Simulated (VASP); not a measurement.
# K7Cl8 (a cell with a defect) in VASP: a series of runs, part 2 of 3

VASP 6.6.1. The steps go on from the part before.

## 3. Single point, PBEsol

Contents of INCAR:

```
SYSTEM = K7Cl8
ALGO = Normal
EDIFF = 1E-7
ENCUT = 520
GGA = PS
ISIF = 2
ISMEAR = -1
LASPH = .True.
LCHARG = .False.
LREAL = Auto
LWAVE = .False.
NBANDS = 72
NELM = 100
PREC = Accurate
SIGMA = 0.05
```

Contents of KPOINTS:

```
k-points
0
Gamma
  1 1 1
  0 0 0
```

Contents of POSCAR:

```
K7Cl8
1.0
    0.0000000000      6.2747260000      6.2747260000
    6.2747260000      0.0000000000      6.2747260000
    6.2747260000      6.2747260000      0.0000000000
K Cl
7 8
Direct
   -0.0428146185      0.2038893810     -0.2609914760
   -0.1205710018      0.5400634227      0.2285279070
   -0.0111797710      0.8998560256      0.4555019614
    0.3658725497      0.2337711639      0.0271964067
    0.5543349622     -0.1857770363      0.6275652515
    0.5291147374      0.5082213948      0.0721704820
    0.3816660680      0.4937506435      0.5614189369
    0.1175987605      0.5705428412      0.4017227206
    0.3631632680      0.1356792313      0.7104294275
    0.2300737913      1.0809157244      0.4015235088
    0.2277310595      0.6504268075      0.9099122416
    0.7740895778      0.2137304482      0.2136826373
    0.6890101655      0.4637573019      0.6321630618
    0.7062619149      0.9102708230      0.1981281732
    0.7952219746      0.7188202322      0.8760541895
```

Potentials or basis: VASP PAW PBE potentials, release 64 (K_sv, Cl).

Command:

```bash
cat potpaw_PBE.64/K_sv/POTCAR potpaw_PBE.64/Cl/POTCAR > POTCAR
mpirun -np 1 vasp_gam > vasp.out
```

OUTCAR:

```text
SYSTEM = K7Cl8
   EDIFF = 1E-7
   ENCUT = 520
   GGA = PS
   ISIF = 2
   ISMEAR = -1
   LASPH = .True.
   LREAL = Auto
   NELM = 100
   PREC = Accurate

 ion  position               nearest neighbor table
   1  0.957  0.204  0.739-  13 2.54  10 3.07   9 3.24
   2  0.879  0.540  0.229-  14 2.78  13 2.97  15 3.01  11 3.17
   3  0.989  0.900  0.456-   8 2.75  12 2.97  10 3.01  15 3.13   7 3.65   5 3.70
   4  0.366  0.234  0.027-  10 2.73  11 3.03   7 3.55   6 3.64
   5  0.554  0.814  0.628-  13 2.70   9 2.75  14 3.14  11 3.18   6 3.46   3 3.70
   6  0.529  0.508  0.072-  12 2.63  15 3.02  11 3.08   5 3.46   4 3.64   7 3.81
   7  0.382  0.494  0.561-   9 2.82   8 2.95  13 2.95   4 3.55   3 3.65   6 3.81
   8  0.118  0.571  0.402-   3 2.75   7 2.95
   9  0.363  0.136  0.710-   5 2.75   7 2.82   1 3.24
  10  0.230  0.081  0.402-   4 2.73   3 3.01   1 3.07
  11  0.228  0.650  0.910-   4 3.03   6 3.08   2 3.17   5 3.18
  12  0.774  0.214  0.214-   6 2.63   3 2.97
  13  0.689  0.464  0.632-   1 2.54   5 2.70   7 2.95   2 2.97
  14  0.706  0.910  0.198-   2 2.78   5 3.14
  15  0.795  0.719  0.876-   2 3.01   6 3.02   3 3.13

  LATTYP: Found a face centered cubic cell.
 ALAT       =    12.5494520000

  Lattice vectors:

 A1 = (   0.0000000000,   6.2747260000,   6.2747260000)
 A2 = (   6.2747260000,   0.0000000000,   6.2747260000)
 A3 = (   6.2747260000,   6.2747260000,   0.0000000000)

Analysis of symmetry for initial positions (statically):
=====================================================================
 Subroutine PRICEL returns:
 Original cell was already a primitive cell.

 Routine SETGRP: Setting up the symmetry group for a
 face centered cubic supercell.

 Subroutine GETGRP returns: Found  1 space group operations
 (whereof  1 operations were pure point group operations)
 out of a pool of 48 trial point group operations.

The static configuration has the point symmetry C_1 .
[... 147 lines left out ...]
  energy-cutoff  :      520.00
  volume of cell :      494.10
 maximum number of plane-waves:      6686
 NGX is ok and might be reduce to    70
   NGX = 33   NGY = 33   NGZ = 33

 number of electron     119.0000001 magnetization

 Free energy of the ion-electron system (eV)
  ---------------------------------------------------
  ext. energy  EPLUGINS =         0.00000000
  ---------------------------------------------------
  free energy    TOTEN  =       -46.34791143 eV

  energy without entropy =      -46.22427357  energy(sigma->0) =      -46.28609250

 E-fermi :  -1.5587     XC(G=0):  -7.3527

 val. band max:       -1.5945835802   @ k =   0.0000   0.0000   0.0000
 cond. band min:       2.6827174080   @ k =   0.0000   0.0000   0.0000
 fundamental gap:      4.2773009883
 Fermi energy:        -1.5586612343

 k-point     1 :       0.0000    0.0000    0.0000
  band No.  band energies     occupation
      1     -29.7715      2.00000
      2     -29.7177      2.00000
      3     -29.6488      2.00000
      4     -29.3517      2.00000
      5     -29.2001      2.00000
      6     -29.1852      2.00000
[... 63 lines left out ...]
     70       5.7160      0.00000
     71       5.8280      0.00000
 [bands above 71 left out]

------------------------ aborting loop because EDIFF is reached ----------------------------------------

  FORCE on cell =-STRESS in cart. coord.  units (eV):
  Direction    XX          YY          ZZ          XY          YZ          ZX
  --------------------------------------------------------------------------------------
  -------------------------------------------------------------------------------------
  Total        6.2019072      8.1921169      2.2684479     -4.4319584     -1.4428865      1.2234571
  in kB       20.1104390     26.5639362      7.3557186    -14.3711647     -4.6787352      3.9672085
  external PRESSURE =      18.0100313 kB  Pullay stress =       0.0000000 kB

 VOLUME and BASIS-vectors are now :
 -----------------------------------------------------------------------------
  energy-cutoff  :      520.00
  volume of cell :      494.10
      direct lattice vectors                 reciprocal lattice vectors
     0.000000000  6.274726000  6.274726000    -0.079684754  0.079684754  0.079684754
     6.274726000  0.000000000  6.274726000     0.079684754 -0.079684754  0.079684754
     6.274726000  6.274726000  0.000000000     0.079684754  0.079684754 -0.079684754

 POSITION                                       TOTAL-FORCE (eV/Angst)
 -----------------------------------------------------------------------------------
      5.91643     10.64315      7.28543        -0.739597      2.011757      0.215916
      4.82270      6.95213      8.90693        -0.486705      0.379287      0.219200
      8.50450      9.06273     11.85093         0.575766     -0.138286      0.167737
      1.63750      2.46640      3.76260        -0.654997     -0.089999      0.208842
      9.04683      7.41610      8.58733         0.233707     -0.509985      0.348794
      3.64180      3.77290      6.50900         0.521119     -1.137674     -0.020071
      6.62090      5.91760      5.49300         0.250494     -0.063809      0.029877
      6.10070      3.25860      4.31790        -0.547528      0.089480     -0.056402
      5.30910      6.73650      3.13010         0.786861      0.179032      0.001047
      3.02717      3.96310      1.95137         0.221398      0.075651     -0.637944
      9.79070      7.13840      5.51020        -0.235831      0.054704     -0.023278
      2.68190      6.19800      6.19830        -0.261159      0.897403      0.097305
      6.87660      8.29000      7.23330         0.032937     -1.029805     -0.812496
      6.95490      5.67480     10.14330         0.349114     -0.465111      0.400051
     10.00740     10.48680      9.50020        -0.045579     -0.252644     -0.138577
 -----------------------------------------------------------------------------------
    total drift:                               -0.003507     -0.005847      0.002490

  FREE ENERGIE OF THE ION-ELECTRON SYSTEM (eV)
  ---------------------------------------------------
  free  energy   TOTEN  =       -46.3479114347 eV

  energy  without entropy=      -46.2242735654  energy(sigma->0) =      -46.28609250
```

OSZICAR:

```text
N       E                     dE             d eps       ncg     rms          rms(c)
DAV:   1     0.130193205665E+04    0.13019E+04   -0.61582E+04   144   0.154E+03
DAV:   2     0.849904752805E+02   -0.12169E+04   -0.11931E+04   192   0.419E+02
DAV:   3    -0.441730031356E+02   -0.12916E+03   -0.12852E+03   184   0.119E+02
[... 15 lines left out ...]
DAV:  19    -0.463479096538E+02   -0.19157E-05   -0.13696E-05   168   0.120E-02    0.132E-02
DAV:  20    -0.463479106419E+02   -0.98805E-06   -0.16403E-06   152   0.406E-03    0.842E-03
DAV:  21    -0.463479111681E+02   -0.52622E-06   -0.31057E-06   160   0.454E-03    0.247E-03
DAV:  22    -0.463479114238E+02   -0.25571E-06   -0.48127E-07   144   0.239E-03    0.143E-03
DAV:  23    -0.463479114347E+02   -0.10963E-07   -0.48680E-08   112   0.844E-04
   1 F= -.46347911E+02 E0= -.46286093E+02  d E =-.123638E+00
```

stdout:

```text
POSCAR found type information on POSCAR K Cl
 POSCAR found :  2 types and      15 ions
 scaLAPACK will be used
 -----------------------------------------------------------------------------
|                                                                             |
|                                                                             |
|     You enforced a specific xc type in the INCAR file but a different       |
|     I HOPE YOU KNOW WHAT YOU ARE DOING!                                     |
|                                                                             |
 -----------------------------------------------------------------------------

 LDA part: xc-table for (Slater+PW92), standard interpolation
 POSCAR, INCAR and KPOINTS ok, starting setup
 FFT: planning ... GRIDC
 FFT: planning ... GRID_SOFT
 FFT: planning ... GRID
 WAVECAR not read
 entering main loop
```

It took 1.8 min on 1 thread of Intel Xeon Platinum 8488C (Sapphire Rapids), shared host; peak memory 0.63 GiB.

Results:

```
Free energy            : -46.3479 eV
Pressure               : 1.8 GPa
Largest force          : 2.154 eV/Å
Band gap on the k mesh : zero (an odd number of electrons rules out a gap without spin polarisation)
```

Forces on the atoms (eV/Å):
```
K   -0.740  2.012  0.216
K   -0.487  0.379  0.219
K    0.576 -0.138  0.168
K   -0.655 -0.090  0.209
K    0.234 -0.510  0.349
K    0.521 -1.138 -0.020
K    0.250 -0.064  0.030
Cl  -0.548  0.089 -0.056
Cl   0.787  0.179  0.001
Cl   0.221  0.076 -0.638
Cl  -0.236  0.055 -0.023
Cl  -0.261  0.897  0.097
Cl   0.033 -1.030 -0.812
Cl   0.349 -0.465  0.400
Cl  -0.046 -0.253 -0.139
```

Stress tensor (GPa, compression positive):
```
 2.01 -1.44  0.40
-1.44  2.66 -0.47
 0.40 -0.47  0.74
```

Caveat: the k points lie up to 0.87 Å⁻¹ apart, too coarse for converged energies and pressures of a metal; the atoms stand as in a frame of molecular dynamics; the PAW data sets were made with another functional, which shifts forces and pressure a little; an odd number of electrons without spin polarisation forces a metal; a magnetic or distorted state may lie lower.

## 4. Single point, PBEsol

Contents of INCAR:

```
PREC = Accurate
ENCUT = 520
EDIFF = 1E-6
ISMEAR = -1
SIGMA = 0.05
LREAL = Auto
LASPH = True
NELM = 80
ALGO = Normal
ISIF = 2
LWAVE = False
LCHARG = False
GGA = PS
NBANDS = 72
```

Contents of KPOINTS:

```
Automatic mesh
0
Gamma
  1 1 1
```

Contents of POSCAR:

```
K7Cl8
1.0
    0.0000000000      6.2747260000      6.2747260000
    6.2747260000      0.0000000000      6.2747260000
    6.2747260000      6.2747260000      0.0000000000
K Cl
7 8
Direct
    0.1310176731     -0.0171481591      0.0638115513
   -0.1656406989      0.6466178762      0.1584850080
   -0.1766531319      0.9786642477      0.7376975505
    0.2455166967      0.2453413902      0.1271688995
    0.7114653293     -0.1844941118      0.4321224544
    0.4533106306      0.6588335491     -0.0637956143
    0.2613181835      0.4933761251      0.6008389848
    0.0729434241      0.6838226880      0.3085712428
    0.4082728075      0.0618353694      0.7375620864
    0.3762793786      0.8026406253      0.2920047824
    0.1946061071      0.7606547282      0.8028557741
    0.8859988468      0.2677248377      0.2635971674
    0.6943570126      0.3769566990      0.6857829330
    0.6299717310      1.1280173828      0.0423763524
    0.8569537538      0.5219590465      0.8304187306
```

Command:

```bash
cat potpaw_PBE.64/K_sv/POTCAR potpaw_PBE.64/Cl/POTCAR > POTCAR
mpirun -np 1 vasp_gam > vasp.out
```

Wall time 96 s (1 thread of Intel Xeon Platinum 8488C (Sapphire Rapids), shared host); peak memory 0.62 GiB.

Results (log left out):

```
Free energy            : -45.9271 eV
Pressure               : 1.6 GPa
Largest force          : 1.971 eV/Å
Band gap on the k mesh : zero (an odd number of electrons rules out a gap without spin polarisation)
```

Forces on the atoms (eV/Å):
```
K    0.768 -1.217  0.749
K   -0.372 -0.377 -0.151
K   -0.309 -0.456  0.209
K   -0.157  0.402  0.381
K    1.580 -0.460 -0.797
K   -0.168  1.208  0.137
K   -0.038  0.073 -0.025
Cl  -1.211  0.980 -1.208
Cl  -0.424  0.156  0.838
Cl  -0.109  0.195  0.802
Cl  -0.007 -0.836 -0.906
Cl   0.230 -0.015 -0.692
Cl  -0.153 -0.607  0.260
Cl   0.018  0.797 -0.080
Cl   0.352  0.157  0.484
```

Stress tensor (GPa, compression positive):
```
 1.08  0.10 -0.68
 0.10  1.35  0.23
-0.68  0.23  2.45
```

Levels at points of the mesh, in eV from the Fermi level:
| k point | band 57 | band 58 | band 59 | band 60 | band 61 | band 62 | band 63 | band 64 |
| --- | --- | --- | --- | --- | --- | --- | --- | --- |
| (0.00, 0.00, 0.00) | -0.55 | -0.38 | -0.16 | -0.01 | 3.99 | 5.98 | 6.11 | 6.26 |

Caveat: the k points lie up to 0.87 Å⁻¹ apart, too coarse for converged energies and pressures of a metal; the atoms stand as in a frame of molecular dynamics; the PAW data sets were made with another functional, which shifts forces and pressure a little; an odd number of electrons without spin polarisation forces a metal; a magnetic or distorted state may lie lower.

[end of part 2 of 3]

The gap in the log of VASP goes by the Fermi energy; the results here count the filled bands.